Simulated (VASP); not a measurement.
A run of VASP 6.6.1 is set up as follows.

INCAR

```
SYSTEM = GaN
PREC = Accurate
ENCUT = 600
EDIFF = 1E-7
ISMEAR = 0
SIGMA = 0.01
LREAL = .FALSE.
LASPH = .TRUE.
NELM = 60
ALGO = Normal
ISIF = 3
LWAVE = .FALSE.
LCHARG = .FALSE.
IBRION = 2
NSW = 80
EDIFFG = -0.001
PSTRESS = 180.0
```

Contents of KPOINTS:

```
Automatic mesh
0
G
  12 12 12
  0 0 0
```

The input POSCAR:

```
GaN
1.0
    0.0000000000      2.1723378685      2.1723378685
    2.1723378685      0.0000000000      2.1723378685
    2.1723378685      2.1723378685      0.0000000000
Ga N
1 1
Direct
    0.0000000000      0.0000000000      0.0000000000
    0.7500000000      0.7500000000      0.7500000000
```

Potentials or basis: VASP PAW LDA potentials, release 64 (Ga_d, N).

Run with:

```sh
$ cat potpaw_LDA.64/Ga_d/POTCAR potpaw_LDA.64/N/POTCAR > POTCAR
$ mpirun -np 1 vasp_std > vasp.out
```

(1) Estimate the relaxed volume.

(2) What does it give for the relaxed cell?

## Answers

(1) 10.30 Å³/atom.

(2) a = 3.077 Å, b = 3.077 Å, c = 3.077 Å, α = 60.00°, β = 60.00°, γ = 60.00°.

Caveat: the cell is relaxed towards a set pressure, so the run minimises the enthalpy, not the energy.

Timing: the LDA cell relaxation behind this (2 atoms in its input) took 63 s (wall time) on one MPI rank of Intel Xeon Platinum 8259CL (Skylake/Cascade Lake). The host was shared with other jobs.
